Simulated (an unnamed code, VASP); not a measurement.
# ZnCu in VASP and in the unnamed code

```
Zn Cu
1.0
     2.86884    0.00000    0.00000
     0.00000    2.86884    0.00000
     0.00000    0.00000    2.86884
Zn Cu
1 1
Cartesian
  1.4344 1.4344 1.4344
  0.0000 0.0000 0.0000
```

Alike in both runs: functional LDA; k mesh 11 × 11 × 11; occupations fermi-dirac, width 0.1 eV; no spin polarisation.

The unnamed code relaxed the structure, and its values are those at the end. VASP's run is a single point on that final structure, the one shown.

|  | VASP | unnamed code |
| --- | --- | --- |
| version | VASP 6.6.1 | unnamed code |
| potentials or method | VASP PAW LDA potentials, release 64 (Zn, Cu), cutoff 520 eV | PAW plane waves |
| valence electrons in the cell | 23 | 31 |

|  | VASP | unnamed code | unnamed code less VASP |
| --- | --- | --- | --- |
| gap on the k mesh at the Fermi level (eV) | none | none | - |
| pressure (GPa) | 1.1 | 0.0 | -1.07 |

LDA's correlation is that of Perdew and Zunger in VASP and of Perdew and Wang (1992) in the unnamed code. A gap of «none» marks a metal or a gap that the smearing closes. VASP's potentials hold 23 valence electrons a cell and the unnamed code's 31, so a difference there can come from the potentials and not from the codes.

Run times:

- unnamed code: 9.4 s of wall time on 2 threads of an Intel Xeon Platinum 8259CL (Skylake/Cascade Lake), started by `dft run input.yaml --threads 2 --pin off --max-ram 5632MiB --backend cpu --events-out ev --progress --plain --runs-dir out`.

Each time is that of a single run on a host shared with other jobs, which can slow it. The unnamed code's time covers its whole relaxation, of 6 steps. The unnamed code was a development build. These times show the scale of the cost.
